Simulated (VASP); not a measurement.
A run of VASP 6.6.1 is set up as follows.

Contents of POSCAR:

```
Si
1.0
    0.0000000000      2.6601083290      2.6601083290
    2.6601083290      0.0000000000      2.6601083290
    2.6601083290      2.6601083290      0.0000000000
Si
2
Direct
    0.7500000000      0.7500000000      0.7500000000
    0.5000000000      0.5000000000      0.5000000000
```

Contents of INCAR.step1:

```
PREC = Accurate ; ENCUT = 550
ISMEAR = 0 ; SIGMA = 0.01
LREAL = F ; LASPH = T
NELM = 120 ; NBANDS = 11
GGA = PE ; ALGO = Normal
EDIFF = 1E-5 ; LWAVE = T
LCHARG = F ; GGA_COMPAT = F
```

INCAR.step2

```
PREC = Accurate ; ENCUT = 550
EDIFF = 1E-6 ; ISMEAR = 0
SIGMA = 0.01 ; LREAL = F
LASPH = T ; NELM = 120
ALGO = Normal ; ISIF = 2
LWAVE = F ; LCHARG = T
METAGGA = R2SCAN ; LMIXTAU = T
LELF = T ; LVHAR = T
NBANDS = 11 ; ISTART = 1
GGA_COMPAT = F
```

The input KPOINTS:

```
Automatic mesh
0
Gamma
  10 10 10
```

Potentials or basis: VASP PAW PBE potentials, release 64 (Si).

Launch:

```bash
$ cat potpaw_PBE.64/Si/POTCAR > POTCAR
$ cp INCAR.step1 INCAR
$ mpirun -np 1 vasp_std > vasp.out
$ cp INCAR.step2 INCAR
$ mpirun -np 1 vasp_std > vasp.out
```

(1) Estimate the pressure.

(2) What does it give for the band gap on the k mesh?

Answers

(1) 7.5 GPa.

(2) 0.67 eV (least direct gap 2.78 eV).

Caveat: the cell stands under pressure; the PAW data sets were made with another functional, which shifts forces and pressure a little.

Timing: the r2SCAN single point behind this (2 atoms in its input) took 2 min on one MPI rank of Intel Xeon 8481C. The host was shared with other jobs.
